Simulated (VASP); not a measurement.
# Y (P6_3/mmc) in VASP: further runs, part 2 of 2

VASP 6.6.1.

**3. Single point, PBEsol**

This run uses another cell than the first one, of 20.95 Å³/atom.

The input, INCAR:

```
SYSTEM = Y
PREC     = Accurate       ! precision mode
ENCUT    = 500            ! plane-wave cutoff, eV
EDIFF    = 1E-6           ! SCF threshold, eV
ISMEAR   = 0              ! smearing method
SIGMA    = 0.1            ! smearing width, eV
LREAL    = .False.        ! projectors in reciprocal space
LASPH    = .True.         ! aspherical terms in the spheres
NELM     = 120            ! most SCF steps
ALGO     = Normal         ! electronic algorithm
ISIF     = 2              ! what is computed and relaxed
LWAVE    = .False.        ! write WAVECAR
LCHARG   = .False.        ! write CHGCAR
GGA      = PS             ! functional
NBANDS   = 18             ! bands
GGA_COMPAT= .False.
```

The input, KPOINTS:

```
Automatic mesh
0
Gamma
  18 18 8
  0 0 0
```

The input, POSCAR:

```
Y
1.0
    3.0949388990      0.0000000000      0.0000000000
   -1.5474694495      2.6802957097      0.0000000000
    0.0000000000      0.0000000000      5.0515673129
Y
2
Direct
    0.3333333333      0.6666666667      0.2500000000
    0.6666666667      0.3333333333      0.7500000000
```

Potentials or basis: VASP PAW PBE potentials, release 64 (Y_sv).

Launch:

```
> cat potpaw_PBE.64/Y_sv/POTCAR > POTCAR
> mpirun -np 1 vasp_std > vasp.out
```

OUTCAR:

```text
SYSTEM = Y
   PREC = Accurate
   ENCUT = 500
   EDIFF = 1E-6
   ISMEAR = 0
   LREAL = .False.
   LASPH = .True.
   NELM = 120
   ISIF = 2
   GGA = PS

 ion  position               nearest neighbor table
   1  0.333  0.667  0.250-   2 3.09   2 3.09   2 3.09   2 3.09   2 3.09   2 3.09
   2  0.667  0.333  0.750-   1 3.09   1 3.09   1 3.09   1 3.09   1 3.09   1 3.09

  LATTYP: Found a hexagonal cell.
 ALAT       =     3.0949388990
 C/A-ratio  =     1.6322025984

  Lattice vectors:

 A1 = (   3.0949388990,   0.0000000000,   0.0000000000)
 A2 = (  -1.5474694495,   2.6802957097,   0.0000000000)
 A3 = (   0.0000000000,   0.0000000000,   5.0515673129)

Analysis of symmetry for initial positions (statically):
=====================================================================
 Subroutine PRICEL returns:
 Original cell was already a primitive cell.

 Routine SETGRP: Setting up the symmetry group for a
 hexagonal supercell.

 Subroutine GETGRP returns: Found 24 space group operations
 (whereof 12 operations were pure point group operations)
 out of a pool of 24 trial point group operations.

The static configuration has the point symmetry D_3d.
 The point group associated with its full space group is D_6h.

Analysis of symmetry for dynamics (positions and initial velocities):
=====================================================================
 Subroutine PRICEL returns:
 Original cell was already a primitive cell.

 Routine SETGRP: Setting up the symmetry group for a
 hexagonal supercell.

 Subroutine GETGRP returns: Found 24 space group operations
 (whereof 12 operations were pure point group operations)
 out of a pool of 24 trial point group operations.

The dynamic configuration has the point symmetry D_3d.
 The point group associated with its full space group is D_6h.

 Subroutine INISYM returns: Found 24 space group operations
 (whereof 12 operations are pure point group operations),
 and found     1 'primitive' translations

----------------------------------------------------------------------------------------

                                     Primitive cell

  volume of cell :      41.9045

  direct lattice vectors                    reciprocal lattice vectors
     3.094938899  0.000000000  0.000000000     0.323108156  0.186546581  0.000000000
    -1.547469450  2.680295710  0.000000000     0.000000000  0.373093161  0.000000000
     0.000000000  0.000000000  5.051567313     0.000000000  0.000000000  0.197958364

  length of vectors
     3.094938899  3.094938899  5.051567313     0.373093161  0.373093161  0.197958364

  position of ions in fractional coordinates (direct lattice)
     0.333333333  0.666666667  0.250000000
     0.666666667  0.333333333  0.750000000

  ion indices of the primitive-cell ions
   primitive index   ion index
                 1           1
                 2           2

----------------------------------------------------------------------------------------

 KPOINTS: Automatic mesh

Automatic generation of k-mesh.
 Grid dimensions read from file:
 generate k-points for:   18   18    8

 Generating k-lattice:

  Cartesian coordinates                     Fractional coordinates (reciprocal lattice)
     0.017950453  0.010363699  0.000000000     0.055555556  0.000000000  0.000000000
     0.000000000  0.020727398  0.000000000     0.000000000  0.055555556  0.000000000
     0.000000000  0.000000000  0.024744795     0.000000000  0.000000000  0.125000000

  Length of vectors
     0.020727398  0.020727398  0.024744795

  Shift w.r.t. Gamma in fractional coordinates (k-lattice)
     0.000000000  0.000000000  0.000000000

 Subroutine IBZKPT returns following result:
 ===========================================

 Found    185 irreducible k-points:

 Following reciprocal coordinates:
            Coordinates               Weight
  0.000000  0.000000  0.000000      1.000000
  0.055556  0.000000  0.000000      6.000000
  0.111111  0.000000  0.000000      6.000000
  0.166667  0.000000  0.000000      6.000000
  0.222222 -0.000000  0.000000      6.000000
  0.277778 -0.000000  0.000000      6.000000
[... 16 lines left out ...]
  0.333333  0.111111  0.000000     12.000000
  0.388889  0.111111  0.000000     12.000000
 [... further k-points ...]
   k-points           NKPTS =    185   k-points in BZ     NKDIM =    185   number of bands    NBANDS=     18
   number of dos      NEDOS =    301   number of ions     NIONS =      2
   total plane-waves  NPLWV =  23040
   dimension x,y,z NGX =    24 NGY =   24 NGZ =   40
   dimension x,y,z NGXF=    48 NGYF=   48 NGZF=   80
   ions per type =               2
   NGX,Y,Z   is equivalent  to a cutoff of  12.89, 12.89, 13.16 a.u.
   NGXF,Y,Z  is equivalent  to a cutoff of  25.78, 25.78, 26.33 a.u.
 SYSTEM =  Y
   PREC   = accura    normal or accurate (medium, high low for compatibility)
   ISTART =      0    job   : 0-new  1-cont  2-samecut
   ICHARG =      2    charge: 1-file 2-atom 10-const
   ISPIN  =      1    spin polarized calculation?
   LNONCOLLINEAR =      F non collinear calculations
   LSORBIT =      F    spin-orbit coupling
   LASPH  =      T    aspherical Exc in radial PAW
   ENCUT  =  500.0 eV  36.75 Ry    6.06 a.u.   5.64  5.64  9.21*2*pi/ulx,y,z
   NELM   =    120;   NELMIN=  2; NELMDL= -5     # of ELM steps
   EDIFF  = 0.1E-05   stopping-criterion for ELM
   LREAL  =      F    real-space projection
   EDIFFG = 0.1E-04   stopping-criterion for IOM
   NSW    =      0    number of steps for IOM
   IBRION =     -1    ionic relax: 0-MD 1-quasi-New 2-CG
   NFREE  =      0    steps in history (QN), initial steepest desc. (CG)
   ISIF   =      2    stress and relaxation
   ISYM   =      2    0-nonsym 1-usesym 2-fastsym
   POTIM  = 0.5000    time-step for ionic-motion
   TEBEG  =    0.0;   TEEND  =   0.0 temperature during run
   PSTRESS=    0.0 pullay stress
   NELECT =      22.0000    total number of electrons
   NUPDOWN=      -1.0000    fix difference up-down
   EMIN   =  10.00;   EMAX   =-10.00  energy-range for DOS
   EFERMI =   0.00;   METHOD = LEGACY
   ISMEAR =     0;   SIGMA  =   0.10  broadening in eV -4-tet -1-fermi 0-gaus
   EFERMI_NEDOS =   21; number of points for ismear=-14 and -15
   IALGO  =     38    algorithm
   IMIX   =      4    mixing-type and parameters
     AMIX     =   0.40;   BMIX     =  1.00
     AMIX_MAG =   1.60;   BMIX_MAG =  1.00
  volume/ion in A,a.u.               =      20.95       141.39
  Fermi-wavevector in a.u.,A,eV,Ry     =   1.320673  2.495711 23.730984  1.744178
  Thomas-Fermi vector in A             =   2.450482
   LORBIT       =      0    0 simple, 1 ext, 2 COOP (PROOUT), +10 PAW based schemes
   GGA     = PS    functional components
   LHFCALC =     F    Hartree Fock is set to
   AEXX    =    0.0000 exact exchange contribution
   IVDW    =     0    specifies the selected vdW correction
   LEPSILON=     F    determine dielectric tensor
   LRPA    =     F    only Hartree local field effects (RPA)
 non-spin polarized calculation
 Gauss-broadening in eV      SIGMA  =   0.10
  energy-cutoff  :      500.00
  volume of cell :       41.90
 maximum number of plane-waves:      1099
 NGX is ok and might be reduce to    24
   NGX = 11   NGY = 11   NGZ = 19

 number of electron      22.0000000 magnetization

 Free energy of the ion-electron system (eV)
  ---------------------------------------------------
  ext. energy  EPLUGINS =         0.00000000
  ---------------------------------------------------
  free energy    TOTEN  =       -12.19084488 eV

  energy without entropy =      -12.17903611  energy(sigma->0) =      -12.18494049

 E-fermi :   5.4080     XC(G=0): -11.4631

 val. band max:        5.4053597161   @ k =   0.2778   0.2222   0.0000
 cond. band min:       5.4081568655   @ k =   0.3889   0.0000   0.2500
 fundamental gap:      0.0027971494
 Fermi energy:         5.4079845146

 k-point     1 :       0.0000    0.0000    0.0000
  band No.  band energies     occupation
      1     -36.5058      2.00000
      2     -36.1158      2.00000
      3     -17.6023      2.00000
      4     -15.7114      2.00000
      5     -15.7114      2.00000
      6     -15.4486      2.00000
[... 10 lines left out ...]
     17       9.4983      0.00000
     18       9.4983      0.00000
[... 463 lines left out ...]
 k-point    24 :       0.3889    0.1111    0.0000
  band No.  band energies     occupation
      1     -36.1182      2.00000
      2     -35.9898      2.00000
      3     -17.3215      2.00000
      4     -16.9670      2.00000
      5     -16.6435      2.00000
      6     -16.2992      2.00000
[... 10 lines left out ...]
     17      12.9030      0.00000
     18      13.3270      0.00000

 [... further k-points ...]

------------------------ aborting loop because EDIFF is reached ----------------------------------------

  FORCE on cell =-STRESS in cart. coord.  units (eV):
  Direction    XX          YY          ZZ          XY          YZ          ZX
  --------------------------------------------------------------------------------------
  -------------------------------------------------------------------------------------
  Total        7.7579977      7.7579977      7.7495327      0.0000000     -0.0000000      0.0000000
  in kB      296.6192237    296.6192237    296.2955720      0.0000000     -0.0000000      0.0000000
  external PRESSURE =     296.5113398 kB  Pullay stress =       0.0000000 kB

 VOLUME and BASIS-vectors are now :
 -----------------------------------------------------------------------------
  energy-cutoff  :      500.00
  volume of cell :       41.90
      direct lattice vectors                 reciprocal lattice vectors
     3.094938899  0.000000000  0.000000000     0.323108156  0.186546581  0.000000000
    -1.547469450  2.680295710  0.000000000     0.000000000  0.373093161  0.000000000
     0.000000000  0.000000000  5.051567313     0.000000000  0.000000000  0.197958364

 POSITION                                       TOTAL-FORCE (eV/Angst)
 -----------------------------------------------------------------------------------
     -0.00000      1.78686      1.26289        -0.000000      0.000000      0.000000
      1.54747      0.89343      3.78868         0.000000      0.000000      0.000000
 -----------------------------------------------------------------------------------
    total drift:                               -0.000000      0.000000     -0.000000

  FREE ENERGIE OF THE ION-ELECTRON SYSTEM (eV)
  ---------------------------------------------------
  free  energy   TOTEN  =       -12.1908448754 eV

  energy  without entropy=      -12.1790361120  energy(sigma->0) =      -12.18494049
```

Run time: 2.3 min. Hardware: 1 thread of Intel Xeon 8259CL, shared host; peak memory 0.26 GiB.

Results:

```yaml
Free_energy: -12.1908 eV
Pressure: 29.7 GPa
Band_gap_on_the_k_mesh: zero (bands 11 and 12 overlap by 2.58 eV)
```

Levels at points of the mesh, in eV from the Fermi level:
```csv
k point,band 7,band 8,band 9,band 10,band 11,band 12,band 13,band 14,band 15,band 16
"(0.00, 0.00, 0.00)",-20.86,-20.85,-5.02,-2.64,2.06,2.09,2.09,2.84,3.02,3.02
"(0.50, 0.00, 0.00)",-21.36,-21.12,-2.40,-1.84,-1.82,1.51,1.83,2.05,2.99,8.02
"(0.00, 0.00, 0.50)",-20.99,-20.99,-3.07,-3.07,1.04,1.04,2.05,2.05,2.05,2.05
"(0.50, 0.00, 0.50)",-21.37,-21.37,-2.58,-2.58,-0.52,-0.52,3.51,3.51,4.00,4.00
```

Caveat: the cell stands under pressure; the PAW data sets were made with another functional, which shifts forces and pressure a little.

**4. Single point, PBEsol**

This run uses another cell than the first one, of 26.86 Å³/atom.

The input, INCAR:

```
PREC = Accurate
ENCUT = 500
EDIFF = 1E-6
ISMEAR = 0
SIGMA = 0.1
LREAL = F
LASPH = T
NELM = 120
ALGO = Normal
ISIF = 2
LWAVE = F
LCHARG = F
GGA = PS
NBANDS = 18
GGA_COMPAT = F
```

The input, KPOINTS:

```
Automatic mesh
0
Gamma
  12 12 8
```

The input, POSCAR:

```
Y
1.0
    3.4085800129      0.0000000000      0.0000000000
   -1.7042900064      2.9519168820      0.0000000000
    0.0000000000      0.0000000000      5.3396679518
Y
2
Direct
    0.3333333333      0.6666666667      0.2500000000
    0.6666666667      0.3333333333      0.7500000000
```

Launch:

```
> cat potpaw_PBE.64/Y_sv/POTCAR > POTCAR
> mpirun -np 1 vasp_std > vasp.out
```

Run time: 2.2 min. Hardware: 1 thread of Intel Xeon 8259CL, shared host; peak memory 0.24 GiB.

It converged, with:

```yaml
Free_energy: -13.4560 eV
Pressure: 7.8 GPa
Band_gap_on_the_k_mesh: zero (bands 11 and 12 overlap by 2.14 eV)
```

Levels at points of the mesh, in eV from the Fermi level:
| k point | band 8 | band 9 | band 10 | band 11 | band 12 | band 13 | band 14 | band 15 |
| --- | --- | --- | --- | --- | --- | --- | --- | --- |
| (0.00, 0.00, 0.00) | -21.65 | -4.99 | -2.23 | 1.66 | 1.86 | 1.86 | 2.26 | 2.65 |
| (0.50, 0.00, 0.00) | -21.82 | -1.78 | -1.67 | -1.19 | 0.32 | 1.51 | 1.74 | 2.48 |
| (0.00, 0.00, 0.50) | -21.80 | -3.29 | -3.29 | 1.02 | 1.02 | 1.76 | 1.76 | 1.76 |
| (0.50, 0.00, 0.50) | -21.93 | -2.03 | -2.03 | -0.06 | -0.06 | 2.04 | 2.04 | 3.19 |

Caveat: the cell stands under pressure; the PAW data sets were made with another functional, which shifts forces and pressure a little.

**5. The runs side by side**

```csv
cell,k mesh,gap on the mesh (eV),pressure (GPa)
"a = 3.287, b = 3.287, c = 5.211 Å, angles 90.0, 90.0, 120.0°, 2 atoms",12 × 12 × 8,none,14.7
"a = 3.095, b = 3.095, c = 5.052 Å, angles 90.0, 90.0, 120.0°, 2 atoms",18 × 18 × 8,none,29.7
"a = 3.409, b = 3.409, c = 5.340 Å, angles 90.0, 90.0, 120.0°, 2 atoms",12 × 12 × 8,none,7.8
```

Alike in all rows: task single point; level PBEsol; potentials or basis VASP PAW PBE potentials, release 64 (Y_sv); no spin polarisation; cutoff (eV) 500; smearing gaussian 0.1 eV.

Caveats: the cell stands under pressure; the PAW data sets were made with another functional, which shifts forces and pressure a little.

Absolute energies hang on the potentials; compare differences alone.

The gap in the log of VASP goes by the Fermi energy; the results here count the filled bands.